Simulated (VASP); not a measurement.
# CsH (Fm-3m) in VASP: a series of runs

Runs on CsH. Level: LDA. Tasks: elastic constants.

Program: VASP 6.6.1. These are calculated values, not measurements. Logs are shortened: lines on timing, memory, paths and dates and some standing lists are left out, and cuts for length are marked.

### Step 1. The cell of the first run

The structure is cubic, space group Fm-3m (No. 225). The conventional cell has a = 5.528 Å, b = 5.528 Å, c = 5.528 Å, α = 90.00°, β = 90.00°, γ = 90.00°. Cs (site symmetry m-3m) has 6 H at 2.76 Å within 3.6 Å. H (site symmetry m-3m) has 6 Cs at 2.76 Å within 3.6 Å.

### Step 2. Elastic constants, LDA

Input file INCAR:

```
PREC = Accurate
ENCUT = 600
EDIFF = 1E-8
ISMEAR = 0
SIGMA = 0.01
LREAL = False
LASPH = True
NELM = 60
ALGO = Normal
ISIF = 3
LWAVE = False
LCHARG = False
IBRION = 6
NFREE = 2
POTIM = 0.015
NSW = 1
```

Input file KPOINTS:

```
Automatic mesh
0
Gamma
  8 8 8
```

Input file POSCAR:

```
CsH
1.0
    0.0000000000      2.7639078113      2.7639078113
    2.7639078113      0.0000000000      2.7639078113
    2.7639078113      2.7639078113      0.0000000000
Cs H
1 1
Direct
    0.0000000000      0.0000000000      0.0000000000
    0.5000000000      0.5000000000      0.5000000000
```

Potentials or basis: VASP PAW LDA potentials, release 64 (Cs_sv, H).

Launch:

```
$ cat potpaw_LDA.64/Cs_sv/POTCAR potpaw_LDA.64/H/POTCAR > POTCAR
$ mpirun -np 1 vasp_std > vasp.out
```

OUTCAR:

```text
PREC = Accurate
   ENCUT = 600
   EDIFF = 1E-8
   ISMEAR = 0
   LREAL = False
   LASPH = True
   NELM = 60
   ISIF = 3
   IBRION = 6
   NFREE = 2
   POTIM = 0.015
   NSW = 1

 ion  position               nearest neighbor table
   1  0.000  0.000  0.000-
   2  0.500  0.500  0.500-

  LATTYP: Found a face centered cubic cell.
 ALAT       =     5.5278156226

  Lattice vectors:

 A1 = (   0.0000000000,   2.7639078113,   2.7639078113)
 A2 = (   2.7639078113,   0.0000000000,   2.7639078113)
 A3 = (   2.7639078113,   2.7639078113,   0.0000000000)

Analysis of symmetry for initial positions (statically):
=====================================================================
 Subroutine PRICEL returns:
 Original cell was already a primitive cell.

 Routine SETGRP: Setting up the symmetry group for a
 face centered cubic supercell.

 Subroutine GETGRP returns: Found 48 space group operations
 (whereof 48 operations were pure point group operations)
 out of a pool of 48 trial point group operations.

The static configuration has the point symmetry O_h .

Analysis of symmetry for dynamics (positions and initial velocities):
=====================================================================
 Subroutine PRICEL returns:
 Original cell was already a primitive cell.

 Routine SETGRP: Setting up the symmetry group for a
 face centered cubic supercell.

 Subroutine GETGRP returns: Found 48 space group operations
 (whereof 48 operations were pure point group operations)
 out of a pool of 48 trial point group operations.

The dynamic configuration has the point symmetry O_h .

 Subroutine INISYM returns: Found 48 space group operations
 (whereof 48 operations are pure point group operations),
 and found     1 'primitive' translations

----------------------------------------------------------------------------------------

                                     Primitive cell

  volume of cell :      42.2280

  direct lattice vectors                    reciprocal lattice vectors
     0.000000000  2.763907811  2.763907811    -0.180903284  0.180903284  0.180903284
     2.763907811  0.000000000  2.763907811     0.180903284 -0.180903284  0.180903284
     2.763907811  2.763907811  0.000000000     0.180903284  0.180903284 -0.180903284

  length of vectors
     3.908755912  3.908755912  3.908755912     0.313333679  0.313333679  0.313333679

  position of ions in fractional coordinates (direct lattice)
     0.000000000  0.000000000  0.000000000
     0.500000000  0.500000000  0.500000000

  ion indices of the primitive-cell ions
   primitive index   ion index
                 1           1
                 2           2

----------------------------------------------------------------------------------------

 KPOINTS: Automatic mesh

Automatic generation of k-mesh.
 Grid dimensions read from file:
 generate k-points for:    8    8    8

 Generating k-lattice:

  Cartesian coordinates                     Fractional coordinates (reciprocal lattice)
    -0.022612911  0.022612911  0.022612911     0.125000000  0.000000000  0.000000000
     0.022612911 -0.022612911  0.022612911     0.000000000  0.125000000  0.000000000
     0.022612911  0.022612911 -0.022612911     0.000000000  0.000000000  0.125000000

  Length of vectors
     0.039166710  0.039166710  0.039166710

  Shift w.r.t. Gamma in fractional coordinates (k-lattice)
     0.000000000  0.000000000  0.000000000

 Subroutine IBZKPT returns following result:
 ===========================================

[... 97 lines left out ...]

------------------------ aborting loop because EDIFF is reached ----------------------------------------

  FORCE on cell =-STRESS in cart. coord.  units (eV):
  Direction    XX          YY          ZZ          XY          YZ          ZX
  --------------------------------------------------------------------------------------
  -------------------------------------------------------------------------------------
  Total        1.6911340      1.6911340      1.6911340      0.0000000      0.0000000      0.0000000
  in kB       64.1634859     64.1634859     64.1634859      0.0000000      0.0000000      0.0000000
  external PRESSURE =      64.1634859 kB  Pullay stress =       0.0000000 kB
[... 89 lines left out ...]
  FREE ENERGIE OF THE ION-ELECTRON SYSTEM (eV)
  ---------------------------------------------------
  free  energy   TOTEN  =        -4.6604758706 eV

  energy  without entropy=       -4.6604758706  energy(sigma->0) =       -4.66047587

 E-fermi :   2.8146     XC(G=0):  -9.1376

 val. band max:        2.7317034758   @ k =   0.5000   0.0000   0.0000
 cond. band min:       3.8176846696   @ k =   0.5000   0.0000   0.0000
 fundamental gap:      1.0859811938
 Fermi energy:         2.8145895435

 k-point     1 :       0.0000    0.0000    0.0000
  band No.  band energies     occupation
      1     -19.5192      2.00000
      2      -5.1622      2.00000
      3      -5.1433      2.00000
      4      -5.1433      2.00000
      5      -0.1087      2.00000
      6       7.2675      0.00000
      7       7.3724      0.00000
      8       7.3724      0.00000
      9       9.6811      0.00000
[... 265 lines left out ...]
 k-point    24 :      -0.3750    0.2500    0.1250
  band No.  band energies     occupation
      1     -19.0803      2.00000
      2      -7.3132      2.00000
      3      -6.1038      2.00000
      4      -5.6433      2.00000
      5       1.6689      2.00000
      6       5.0699      0.00000
      7       7.0274      0.00000
      8       7.8675      0.00000
      9      10.8576      0.00000

 [... further k-points ...]

[... ionic steps 4 to 14 ...]

--------------------------------------- Ionic step       15  -------------------------------------------

 number of electron      10.0000000 magnetization

------------------------ aborting loop because EDIFF is reached ----------------------------------------
[... 67 lines left out ...]
--------------------------------------- Ionic step       17  -------------------------------------------

 number of electron      10.0000000 magnetization

 Free energy of the ion-electron system (eV)
  ---------------------------------------------------
  ext. energy  EPLUGINS =         0.00000000
  ---------------------------------------------------
  free energy    TOTEN  =        -4.68870816 eV

  energy without entropy =       -4.68870816  energy(sigma->0) =       -4.68870816

 E-fermi :   2.9051     XC(G=0):  -9.2004

 val. band max:        2.8509739200   @ k =   0.5000   0.0000   0.0000
 cond. band min:       3.9023850447   @ k =   0.5000   0.0000   0.0000
 fundamental gap:      1.0514111247
 Fermi energy:         2.9050927926

 k-point     1 :       0.0000    0.0000    0.0000
  band No.  band energies     occupation
      1     -19.4506      2.00000
      2      -5.0315      2.00000
      3      -5.0314      2.00000
      4      -5.0314      2.00000
      5      -0.0182      2.00000
      6       7.4345      0.00000
      7       7.4345      0.00000
      8       7.4346      0.00000
      9      10.0260      0.00000
[... 305 lines left out ...]
  FREE ENERGIE OF THE ION-ELECTRON SYSTEM (eV)
  ---------------------------------------------------
  free  energy   TOTEN  =        -4.6887081582 eV

  energy  without entropy=       -4.6887081582  energy(sigma->0) =       -4.68870816

 INTERNAL STRAIN TENSORS FROM STRAINED CELLS
 ============================================

 INTERNAL STRAIN TENSOR FOR ION    1 for displacements in x,y,z  (eV/Angst):
          X           Y           Z          XY          YZ          ZX
  --------------------------------------------------------------------------------
  x     0.00000    -0.00000    -0.00000     0.00000    -0.00000     0.00000
  y     0.00000    -0.00000     0.00000     0.00000    -0.00000    -0.00000
  z    -0.00000     0.00000    -0.00000    -0.00000     0.00000     0.00000

 INTERNAL STRAIN TENSORS FROM DISPLACED ATOMS
 ============================================

 INTERNAL STRAIN TENSOR FOR ION    1 for displacements in x,y,z  (eV/Angst):
          X           Y           Z          XY          YZ          ZX
  --------------------------------------------------------------------------------
  x     0.00000     0.00000     0.00000     0.00000     0.00000     0.00000
  y     0.00000     0.00000     0.00000     0.00000     0.00000     0.00000
  z     0.00000     0.00000     0.00000     0.00000     0.00000     0.00000

 INTERNAL STRAIN TENSOR FOR ION    2 for displacements in x,y,z  (eV/Angst):
          X           Y           Z          XY          YZ          ZX
  --------------------------------------------------------------------------------
  x     0.00000     0.00000     0.00000     0.00000     0.00000     0.00000
  y     0.00000     0.00000     0.00000     0.00000     0.00000     0.00000
  z     0.00000     0.00000     0.00000     0.00000     0.00000     0.00000

 Eigenvectors and eigenvalues of the dynamical matrix
 ----------------------------------------------------

   1 f  =   20.481517 THz   128.689165 2PiTHz  683.189862 cm-1    84.704709 meV
             X         Y         Z           dx          dy          dz
      0.000000  0.000000  0.000000    -0.025833   -0.082519   -0.000000
      2.763908  2.763908  2.763908     0.297640    0.950754   -0.000000
[... 21 lines left out ...]
   6 f/i=    0.001017 THz     0.006389 2PiTHz    0.033918 cm-1     0.004205 meV
             X         Y         Z           dx          dy          dz
      0.000000  0.000000  0.000000     0.737693    0.669349   -0.017442
      2.763908  2.763908  2.763908     0.064027    0.058095   -0.001514

--------------------------------------------------------------------------------------------------------

 ELASTIC MODULI CONTR FROM IONIC RELAXATION (kBar)
 Direction    XX          YY          ZZ          XY          YZ          ZX
 --------------------------------------------------------------------------------
 XX           0.0000      0.0000      0.0000      0.0000      0.0000      0.0000
 YY           0.0000      0.0000      0.0000      0.0000      0.0000      0.0000
 ZZ           0.0000      0.0000      0.0000      0.0000      0.0000      0.0000
 XY           0.0000      0.0000      0.0000      0.0000      0.0000      0.0000
 YZ           0.0000      0.0000      0.0000      0.0000      0.0000      0.0000
 ZX           0.0000      0.0000      0.0000      0.0000      0.0000      0.0000
 --------------------------------------------------------------------------------

 TOTAL ELASTIC MODULI (kBar)
 Direction    XX          YY          ZZ          XY          YZ          ZX
 --------------------------------------------------------------------------------
 XX         919.0108    -53.2246    -53.2246     -0.0000      0.0000      0.0000
 YY         -53.2246    919.0108    -53.2246     -0.0000     -0.0000     -0.0000
 ZZ         -53.2246    -53.2246    919.0108      0.0000     -0.0000      0.0000
 XY          -0.0000     -0.0000      0.0000     26.1984      0.0000     -0.0000
 YZ           0.0000     -0.0000     -0.0000      0.0000     26.1984     -0.0000
 ZX           0.0000     -0.0000      0.0000     -0.0000     -0.0000     26.1984
 --------------------------------------------------------------------------------
```

It took 3 min on 1 thread of Intel Xeon 6975P-C (Granite Rapids), shared host; peak memory 0.26 GiB.

What came out:

| Quantity | Value |
| --- | --- |
| Elastic constants C11, C12, C44 | 98, 1, 3 GPa |
| Voigt bulk modulus | 34 GPa |
| Highest phonon frequency at Γ | 683 cm⁻¹ |

Phonon frequencies in cm⁻¹ (negative: imaginary):
| q point | frequencies |
| --- | --- |
| (0.000, 0.000, 0.000) | 0 0 0 683 683 683 |

Elastic tensor in Voigt notation (GPa, in the Cartesian axes of the cell as first typed):
```
98  1  1  0  0  0
 1 98  1  0  0  0
 1  1 98  0  0  0
 0  0  0  3  0  0
 0  0  0  0  3  0
 0  0  0  0  0  3
```

Clamped-ion elastic tensor (GPa):
```
98  1  1  0  0  0
 1 98  1  0  0  0
 1  1 98  0  0  0
 0  0  0  3  0  0
 0  0  0  0  3  0
 0  0  0  0  0  3
```

On the elastic constants: the cell is under a pressure of 6.4 GPa, the mean of the first three numbers on the first "in kB" line of OUTCAR. VASP's IBRION = 6 tables leave the pressure out of the nine constants of the upper-left block (C11, C12, …, C33). This is a convention, and it matters only for a stressed cell: the moduli and the test of stability need the slopes of stress against strain, which include it. So 6.4 GPa was added to those nine, and the others, such as C44, are unchanged. That makes C11 98 GPa in place of 92, and the Voigt bulk modulus 34 GPa in place of 27. The table in the OUTCAR excerpt is as VASP printed it.

Caveat: the cell is under stress, which shifts elastic constants; spin-orbit coupling is left out, which moves the levels of the heavy elements.

### Step 3. Elastic constants, LDA

This run uses another cell than the first one, of 24.85 Å³/atom.

Input file INCAR:

```
PREC = Accurate
ENCUT = 600
EDIFF = 1E-8
ISMEAR = 0
SIGMA = 0.01
LREAL = F
LASPH = T
NELM = 60
ALGO = Normal
ISIF = 3
LWAVE = F
LCHARG = F
IBRION = 6
NFREE = 2
POTIM = 0.015
NSW = 1
```

Input file KPOINTS:

```
regular mesh
0
Gamma
  8 8 8
```

Input file POSCAR:

```
CsH
1.0
    0.0000000000      2.9182984001      2.9182984001
    2.9182984001      0.0000000000      2.9182984001
    2.9182984001      2.9182984001      0.0000000000
Cs H
1 1
Direct
    0.0000000000      0.0000000000      0.0000000000
    0.5000000000      0.5000000000      0.5000000000
```

Potentials or basis: VASP PAW LDA potentials, release 64 (Cs_sv, H).

Launch:

```
$ cat potpaw_LDA.64/Cs_sv/POTCAR potpaw_LDA.64/H/POTCAR > POTCAR
$ mpirun -np 1 vasp_std > vasp.out
```

Run time: 4.8 min. Hardware: 1 thread of Intel Xeon 6975P-C (Granite Rapids), shared host; peak memory 0.29 GiB.

The run converged. Its results:

* Elastic constants C11, C12, C44: 57, 1, 4 GPa
* Voigt bulk modulus: 20 GPa
* Highest phonon frequency at Γ: 557 cm⁻¹

Phonon frequencies in cm⁻¹ (negative: imaginary):
| q point | frequencies |
| --- | --- |
| (0.000, 0.000, 0.000) | 0 0 0 557 557 557 |

Elastic tensor in Voigt notation (GPa, in the Cartesian axes of the cell as first typed):
```
57  1  1  0  0  0
 1 57  1  0  0  0
 1  1 57  0  0  0
 0  0  0  4  0  0
 0  0  0  0  4  0
 0  0  0  0  0  4
```

Clamped-ion elastic tensor (GPa):
```
57  1  1  0  0  0
 1 57  1  0  0  0
 1  1 57  0  0  0
 0  0  0  4  0  0
 0  0  0  0  4  0
 0  0  0  0  0  4
```

On the elastic constants: here the cell is under a pressure of 2.2 GPa, so 2.2 GPa was added to the nine constants of the upper-left block (C11, C12, …, C33). That makes C11 57 GPa in place of 55, and the Voigt bulk modulus 20 GPa in place of 18.

Caveat: the cell is under stress, which shifts elastic constants; spin-orbit coupling is left out, which moves the levels of the heavy elements.
